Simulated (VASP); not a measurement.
# Sn2As in VASP: notebook

Sn2As is run at these levels: PBE; tasks: single point.

Everything below comes from runs of VASP 6.6.1. Logs are shortened: lines on timing, memory, paths and dates and some standing lists are left out, and cuts for length are marked.

### Step 1. The cell of the first run

The cell holds a sheet with vacuum, 3 atoms: a = 3.730 Å, b = 3.730 Å, c = 28.495 Å, α = 90.00°, β = 90.00°, γ = 120.00°.

The cell was generated, and may not be a known phase.

### Step 2. Single point, PBE

Contents of INCAR:

```
SYSTEM = Sn2As
PREC     = Accurate       ! precision mode
ENCUT    = 400            ! plane-wave cutoff, eV
EDIFF    = 1E-6           ! SCF threshold, eV
ISMEAR   = 0              ! smearing method
SIGMA    = 0.1            ! smearing width, eV
LREAL    = .FALSE.        ! projectors in reciprocal space
LASPH    = .TRUE.         ! aspherical terms in the spheres
NELM     = 120            ! most SCF steps
ALGO     = Normal         ! electronic algorithm
ISIF     = 2              ! what is computed and relaxed
LWAVE    = .FALSE.        ! write WAVECAR
LCHARG   = .FALSE.        ! write CHGCAR
LDIPOL   = .TRUE.       
IDIPOL   = 3            
DIPOL    = 0.5 0.5 0.298
GGA      = PE             ! functional
NBANDS   = 24             ! bands
GGA_COMPAT= .FALSE.      
NELMDL   = -8
```

Contents of KPOINTS:

```
regular mesh
0
G
  6 6 1
  0 0 0
```

Contents of POSCAR:

```
Sn2As
1.0
    3.7304739023      0.0000002994      0.0000000000
   -1.8652372104      3.2306850179      0.0000000000
    0.0000000000      0.0000000000     28.4949321600
Sn As
2 1
Direct
    0.3333333333      0.6666666667      0.2326456836
    0.6666666667      0.3333333333      0.3639516308
    0.0000000000      0.0000000000      0.2982986572
```

Potentials or basis: VASP PAW PBE potentials, release 64 (Sn_d, As).

Started as:

```
> cat potpaw_PBE.64/Sn_d/POTCAR potpaw_PBE.64/As/POTCAR > POTCAR
> mpirun -np 1 vasp_std > vasp.out
```

OUTCAR:

```text
SYSTEM = Sn2As
   PREC = Accurate
   ENCUT = 400
   EDIFF = 1E-6
   ISMEAR = 0
   LREAL = .FALSE.
   LASPH = .TRUE.
   NELM = 120
   ISIF = 2
   GGA = PE
   NELMDL = -8

 ion  position               nearest neighbor table
   1  0.333  0.667  0.233-   3 2.85   3 2.85   3 2.85
   2  0.667  0.333  0.364-   3 2.85   3 2.85   3 2.85
   3  0.000  0.000  0.298-   1 2.85   2 2.85   2 2.85   1 2.85   2 2.85   1 2.85

  LATTYP: Found a hexagonal cell.
 ALAT       =     3.7304739023
 C/A-ratio  =     7.6384215267

  Lattice vectors:

 A1 = (   3.7304739023,   0.0000002994,   0.0000000000)
 A2 = (  -1.8652372104,   3.2306850179,   0.0000000000)
 A3 = (   0.0000000000,   0.0000000000,  28.4949321600)

Analysis of symmetry for initial positions (statically):
=====================================================================
 Subroutine PRICEL returns:
 Original cell was already a primitive cell.

 Routine SETGRP: Setting up the symmetry group for a
 hexagonal supercell.

 Subroutine GETGRP returns: Found 12 space group operations
 (whereof  6 operations were pure point group operations)
 out of a pool of 24 trial point group operations.

The static configuration has the point symmetry C_3v.
 The point group associated with its full space group is D_3d.

Analysis of symmetry for dynamics (positions and initial velocities):
=====================================================================
 Subroutine PRICEL returns:
 Original cell was already a primitive cell.

 Routine SETGRP: Setting up the symmetry group for a
 hexagonal supercell.

 Subroutine GETGRP returns: Found 12 space group operations
 (whereof  6 operations were pure point group operations)
 out of a pool of 24 trial point group operations.

The dynamic configuration has the point symmetry C_3v.
 The point group associated with its full space group is D_3d.

 Subroutine INISYM returns: Found 12 space group operations
 (whereof  6 operations are pure point group operations),
 and found     1 'primitive' translations

----------------------------------------------------------------------------------------

                                     Primitive cell

  volume of cell :     343.4205

  direct lattice vectors                    reciprocal lattice vectors
     3.730473902  0.000000299  0.000000000     0.268062445  0.154765953  0.000000000
    -1.865237210  3.230685018  0.000000000    -0.000000025  0.309531863  0.000000000
     0.000000000  0.000000000 28.494932160     0.000000000  0.000000000  0.035093960

  length of vectors
     3.730473902  3.730473902 28.494932160     0.309531863  0.309531863  0.035093960

  position of ions in fractional coordinates (direct lattice)
     0.333333333  0.666666667  0.232645684
     0.666666667  0.333333333  0.363951631
     0.000000000  0.000000000  0.298298657

  ion indices of the primitive-cell ions
   primitive index   ion index
                 1           1
                 2           2
                 3           3

----------------------------------------------------------------------------------------

 KPOINTS: regular mesh

Automatic generation of k-mesh.
 Grid dimensions read from file:
 generate k-points for:    6    6    1

 Generating k-lattice:

  Cartesian coordinates                     Fractional coordinates (reciprocal lattice)
     0.044677074  0.025794326  0.000000000     0.166666667  0.000000000  0.000000000
    -0.000000004  0.051588644  0.000000000     0.000000000  0.166666667  0.000000000
     0.000000000  0.000000000  0.035093960     0.000000000  0.000000000  1.000000000

  Length of vectors
     0.051588644  0.051588644  0.035093960

  Shift w.r.t. Gamma in fractional coordinates (k-lattice)
     0.000000000  0.000000000  0.000000000

 Subroutine IBZKPT returns following result:
 ===========================================

 Found      7 irreducible k-points:

 Following reciprocal coordinates:
            Coordinates               Weight
  0.000000  0.000000  0.000000      1.000000
  0.166667  0.000000  0.000000      6.000000
  0.333333 -0.000000  0.000000      6.000000
  0.500000  0.000000  0.000000      3.000000
  0.166667  0.166667  0.000000      6.000000
  0.333333  0.166667  0.000000     12.000000
  0.333333  0.333333  0.000000      2.000000
   k-points           NKPTS =      7   k-points in BZ     NKDIM =      7   number of bands    NBANDS=     24
   number of dos      NEDOS =    301   number of ions     NIONS =      3
   total plane-waves  NPLWV = 110592
   dimension x,y,z NGX =    24 NGY =   24 NGZ =  192
   dimension x,y,z NGXF=    48 NGYF=   48 NGZF=  384
   ions per type =               2   1
   NGX,Y,Z   is equivalent  to a cutoff of  10.70, 10.70, 11.20 a.u.
   NGXF,Y,Z  is equivalent  to a cutoff of  21.39, 21.39, 22.40 a.u.
 SYSTEM =  Sn2As
   PREC   = accura    normal or accurate (medium, high low for compatibility)
   ISTART =      0    job   : 0-new  1-cont  2-samecut
   ICHARG =      2    charge: 1-file 2-atom 10-const
   ISPIN  =      1    spin polarized calculation?
   LNONCOLLINEAR =      F non collinear calculations
   LSORBIT =      F    spin-orbit coupling
   LASPH  =      T    aspherical Exc in radial PAW
   ENCUT  =  400.0 eV  29.40 Ry    5.42 a.u.   6.08  6.08 46.47*2*pi/ulx,y,z
   NELM   =    120;   NELMIN=  2; NELMDL= -8     # of ELM steps
   EDIFF  = 0.1E-05   stopping-criterion for ELM
   LREAL  =      F    real-space projection
   EDIFFG = 0.1E-04   stopping-criterion for IOM
   NSW    =      0    number of steps for IOM
   IBRION =     -1    ionic relax: 0-MD 1-quasi-New 2-CG
   NFREE  =      0    steps in history (QN), initial steepest desc. (CG)
   ISIF   =      2    stress and relaxation
   ISYM   =      2    0-nonsym 1-usesym 2-fastsym
   POTIM  = 0.5000    time-step for ionic-motion
   TEBEG  =    0.0;   TEEND  =   0.0 temperature during run
   PSTRESS=    0.0 pullay stress
   NELECT =      33.0000    total number of electrons
   NUPDOWN=      -1.0000    fix difference up-down
   EMIN   =  10.00;   EMAX   =-10.00  energy-range for DOS
   EFERMI =   0.00;   METHOD = LEGACY
   ISMEAR =     0;   SIGMA  =   0.10  broadening in eV -4-tet -1-fermi 0-gaus
   EFERMI_NEDOS =   21; number of points for ismear=-14 and -15
   IALGO  =     38    algorithm
   IMIX   =      4    mixing-type and parameters
     AMIX     =   0.40;   BMIX     =  1.00
     AMIX_MAG =   1.60;   BMIX_MAG =  1.00
  volume/ion in A,a.u.               =     114.47       772.51
  Fermi-wavevector in a.u.,A,eV,Ry     =   0.749844  1.416999  7.650087  0.562266
  Thomas-Fermi vector in A             =   1.846457
   LORBIT       =      0    0 simple, 1 ext, 2 COOP (PROOUT), +10 PAW based schemes
   GGA     = PE    functional components
   LHFCALC =     F    Hartree Fock is set to
   AEXX    =    0.0000 exact exchange contribution
   IVDW    =     0    specifies the selected vdW correction
   LEPSILON=     F    determine dielectric tensor
   LRPA    =     F    only Hartree local field effects (RPA)
 non-spin polarized calculation
 Gauss-broadening in eV      SIGMA  =   0.10
  energy-cutoff  :      400.00
  volume of cell :      343.42
 maximum number of plane-waves:      6288
   NGX = 13   NGY = 13   NGZ = 93

 dipolmoment           0.000000      0.000000     -0.000049 electrons x Angstroem

 number of electron      33.0000041 magnetization

 dipolmoment           0.000000      0.000000      0.000000 electrons x Angstroem

 Free energy of the ion-electron system (eV)
  ---------------------------------------------------
  ext. energy  EPLUGINS =         0.00000000
  ---------------------------------------------------
  free energy    TOTEN  =       -11.78845134 eV

  energy without entropy =      -11.77316857  energy(sigma->0) =      -11.78080995

 E-fermi :  -1.5344     XC(G=0):  -2.8140

 val. band max:       -1.5473799018   @ k =   0.3333  -0.0000   0.0000
 cond. band min:      -1.5147696552   @ k =   0.3333   0.3333   0.0000
 fundamental gap:      0.0326102466
 Fermi energy:        -1.5343975312

 k-point     1 :       0.0000    0.0000    0.0000
  band No.  band energies     occupation
      1     -23.1353      2.00000
      2     -23.1353      2.00000
      3     -23.1326      2.00000
      4     -23.1326      2.00000
      5     -23.1125      2.00000
      6     -23.1069      2.00000
[... 16 lines left out ...]
     23       2.9181      0.00000
     24       3.5081      0.00000

 k-point     2 :       0.1667    0.0000    0.0000
  band No.  band energies     occupation
      1     -23.1391      2.00000
      2     -23.1356      2.00000
      3     -23.1223      2.00000
      4     -23.1195      2.00000
      5     -23.1045      2.00000
      6     -23.1016      2.00000
[... 16 lines left out ...]
     23       3.2161      0.00000
     24       3.3816      0.00000

 k-point     3 :       0.3333   -0.0000    0.0000
  band No.  band energies     occupation
      1     -23.1494      2.00000
      2     -23.1441      2.00000
      3     -23.1161      2.00000
      4     -23.1069      2.00000
      5     -23.1030      2.00000
      6     -23.0971      2.00000
[... 16 lines left out ...]
     23       3.5684      0.00000
     24       3.9223      0.00000

 k-point     4 :       0.5000    0.0000    0.0000
  band No.  band energies     occupation
      1     -23.1554      2.00000
      2     -23.1489      2.00000
      3     -23.1237      2.00000
      4     -23.1131      2.00000
      5     -23.1026      2.00000
      6     -23.0940      2.00000
[... 16 lines left out ...]
     23       3.4289      0.00000
     24       4.8952      0.00000

 k-point     5 :       0.1667    0.1667    0.0000
  band No.  band energies     occupation
      1     -23.1401      2.00000
      2     -23.1344      2.00000
      3     -23.1120      2.00000
      4     -23.1113      2.00000
      5     -23.1070      2.00000
      6     -23.1062      2.00000
[... 16 lines left out ...]
     23       3.6975      0.00000
     24       3.8252      0.00000

 k-point     6 :       0.3333    0.1667    0.0000
  band No.  band energies     occupation
      1     -23.1438      2.00000
      2     -23.1354      2.00000
      3     -23.1171      2.00000
      4     -23.1099      2.00000
      5     -23.1056      2.00000
      6     -23.1006      2.00000
[... 16 lines left out ...]
     23       4.1283      0.00000
     24       4.7567      0.00000

 k-point     7 :       0.3333    0.3333    0.0000
  band No.  band energies     occupation
      1     -23.1355      2.00000
      2     -23.1183      2.00000
      3     -23.1111      2.00000
      4     -23.1111      2.00000
      5     -23.1013      2.00000
      6     -23.1013      2.00000
[... 16 lines left out ...]
     23       5.7702      0.00000
     24       5.7702      0.00000

------------------------ aborting loop because EDIFF is reached ----------------------------------------

 vacuum level on the upper side and lower side of the slab       (xc-potential included)        -0.007        -0.007

  FORCE on cell =-STRESS in cart. coord.  units (eV):
  Direction    XX          YY          ZZ          XY          YZ          ZX
  --------------------------------------------------------------------------------------
  -------------------------------------------------------------------------------------
  Total        0.0003709      0.0003709     -0.0546066      0.0000000      0.0000000     -0.0000000
  in kB        0.0017304      0.0017304     -0.2547590      0.0000000      0.0000000     -0.0000000
  external PRESSURE =      -0.0837661 kB  Pullay stress =       0.0000000 kB

 VOLUME and BASIS-vectors are now :
 -----------------------------------------------------------------------------
  energy-cutoff  :      400.00
  volume of cell :      343.42
      direct lattice vectors                 reciprocal lattice vectors
     3.730473902  0.000000299  0.000000000     0.268062445  0.154765953  0.000000000
    -1.865237210  3.230685018  0.000000000    -0.000000025  0.309531863  0.000000000
     0.000000000  0.000000000 28.494932160     0.000000000  0.000000000  0.035093960

 POSITION                                       TOTAL-FORCE (eV/Angst)
 -----------------------------------------------------------------------------------
     -0.00000      2.15379      6.62922         0.000000     -0.000000      0.007641
      1.86524      1.07690     10.37078        -0.000000      0.000000     -0.007641
      0.00000      0.00000      8.50000        -0.000000      0.000000     -0.000000
 -----------------------------------------------------------------------------------
    total drift:                                0.000000     -0.000000     -0.000035

  FREE ENERGIE OF THE ION-ELECTRON SYSTEM (eV)
  ---------------------------------------------------
  free  energy   TOTEN  =       -11.7884513415 eV

  energy  without entropy=      -11.7731685650  energy(sigma->0) =      -11.78080995

 vacuum level on the upper side and lower side of the slab         2.498         2.498
```

It took 66 s on 1 thread of Intel Xeon (Emerald Rapids), shared host; peak memory 0.33 GiB.

Results:

| Property | Result |
| --- | --- |
| Free energy | -11.7885 eV |
| Largest force | 0.008 eV/Å |
| Band gap on the k mesh | zero (an odd number of electrons rules out a gap without spin polarisation) |

Forces on the atoms (eV/Å):
```
Sn   0.000  0.000  0.008
Sn   0.000  0.000 -0.008
As   0.000  0.000  0.000
```

Caveat: spin-orbit coupling is left out, which moves the levels of the heavy elements.

(Part 1 of 2 ends here.)

The gap in the log of VASP goes by the Fermi energy; the results here count the filled bands.